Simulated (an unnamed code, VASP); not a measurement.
# One calculation of Cs2BN2, two programs

File INCAR:

```
SYSTEM = Cs2BN2
  PREC = Accurate
  ENCUT = 600
  EDIFF = 1E-7
  ISMEAR = 0
  SIGMA = 0.1
  LREAL = .FALSE.
  LASPH = .TRUE.
  NELM = 200
  ALGO = Normal
  ISIF = 3
  LWAVE = .FALSE.
  LCHARG = .FALSE.
  ISPIN = 2
  MAGMOM = 0 0 0 0.26 0.26
  LORBIT = 11
  GGA = PE
  IBRION = 2
  NSW = 100
  EDIFFG = -0.01
  GGA_COMPAT = .FALSE.
  NELMIN = 4
  KPAR = 4
```

The input KPOINTS:

```
regular mesh
0
G
  10 10 4
  0 0 0
```

The input POSCAR:

```
Cs2BN2
1.0
    4.3004892441      0.0000000000      0.0000000000
    0.0000000000      4.3004892441      0.0000000000
    0.0000000000      0.0000000000      8.7295458813
Cs B N
2 1 2
Direct
    0.0000000000      0.0000000000      0.7311667469
    0.0000000000      0.0000000000      0.2688332531
    0.5000000000      0.5000000000      0.5000000000
    0.5000000000      0.5000000000      0.3454149575
    0.5000000000      0.5000000000      0.6545850425
```

Input for the unnamed code:

```yaml
crystal:
  lattice:
    - [4.3004892441, 0.0, 0.0]
    - [0.0, 4.3004892441, 0.0]
    - [0.0, 0.0, 8.7295458813]
  atoms:
    - { symbol: Cs, position: [0.0, 0.0, 0.7311667469] }
    - { symbol: Cs, position: [0.0, 0.0, 0.2688332531] }
    - { symbol: B, position: [0.5, 0.5, 0.5] }
    - { symbol: "N", position: [0.5, 0.5, 0.3454149575], spin: 0.26 }
    - { symbol: "N", position: [0.5, 0.5, 0.6545850425], spin: 0.26 }
basis:
  ecutwfc: 420
kpoints:
  mp_grid: { grid: [10, 10, 4] }
hamiltonian:
  xc: pbe
scf:
  occupations: { method: gaussian, width: 0.1 }
output:
  forces: true
  stress: true
  eigenvalues: true
  populations: true
  write_density: true
  write_potential: true
  elf: true
  volumetric_format: npy
magnetization:
  spin_polarized: true
relax:
  adjacent_minimum: "off"
  f_tol: 0.01
  max_steps: 80
  cell: { stress_tol: 0.05 }
```

Alike in both runs: task relaxation of cell and atoms; functional PBE; k mesh 10 × 10 × 4; occupations gaussian, width 0.1 eV; collinear spin.

|  | VASP | unnamed code |
| --- | --- | --- |
| version | VASP 6.6.1 | unnamed code |
| potentials or method | VASP PAW PBE potentials, release 64 (Cs_sv, B, N) | scalar-relativistic, plane waves, PAW |
| plane-wave cutoff (eV) | 600 | 420 |
| valence electrons in the cell | 31 | 31 |

VASP gave:

* gap on the k mesh at the Fermi level, each at its own relaxed structure (eV): none
* net moment per atom (μB): 0.20
* size of the moment on the site where the two differ most (μB): 0.35
* relaxed volume (Å³/atom): 34.96
* relaxed length of the cell vector where the two differ most in proportion (Å): 9.427

Problem. Estimate the unnamed code's values.

Solution. gap on the k mesh at the Fermi level, each at its own relaxed structure (eV): none; net moment per atom (μB): 0.20; size of the moment on the site where the two differ most (μB): 0.23; relaxed volume (Å³/atom): 34.38; relaxed length of the cell vector where the two differ most in proportion (Å): 9.311.

Site moments also hang on the region over which each program counts them. A gap of «none» marks a metal or a gap that the smearing closes. The unnamed code's warnings: xc potential rough in thin density.

Spin-orbit coupling is off throughout.

Cost of the runs:

- unnamed code: 7.0 min of wall time on 1 thread of an Arm Neoverse V1, started by `dft run input.yaml --threads 1 --pin off --max-ram 2048MiB --backend cpu --events-out ev --progress --plain --runs-dir out`.

Each time is that of a single run on a shared host, so it is rough. The unnamed code's time covers its whole relaxation, of 10 steps. The unnamed code was a development build. These times show the scale of the cost.
